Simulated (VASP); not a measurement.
Runs of VASP 6.6.1 on AlCo. The structure is that of space group Pm-3m (No. 221), or close to it. The cells are those of the table. 

| cell | gap on the mesh (eV) | pressure (GPa) |
| --- | --- | --- |
| a = 2.852, b = 2.852, c = 2.994 Å, 2 atoms | none | -7.7 |
| a = 2.852, b = 2.852, c = 2.709 Å, 2 atoms | none | (a) |
| a = 2.709 Å, 2 atoms | none | 38.2 |
| a = 2.709, b = 2.709, c = 2.852 Å, 2 atoms | none | 22.9 |
| a = 2.994, b = 2.994, c = 2.852 Å, 2 atoms | none | (b) |

Alike in all rows: task single point; level PBE; potentials or basis VASP PAW PBE potentials, release 64 (Al, Co); no spin polarisation; k mesh 22 × 22 × 22; cutoff (eV) 520; smearing gaussian 0.15 eV.

Task: Estimate the missing entries.

Result: (a) 10.4; (b) -14.1.

Caveats: the run has no spin polarisation; the cell stands under pressure (at least some runs); the cell stands under tension (at least some runs).

A gap of «none» marks levels without a gap at the run's occupations.

Cost: 5 timed runs behind this (PBE single point; inputs of 2 atoms) took 35 s to 2.8 min of wall time each (median 2.4 min), on one MPI rank of AMD EPYC 9R45 (Zen 5). Launch command: `mpirun -np 1 vasp_std > vasp.out`. The hosts were shared, so the times are rough.
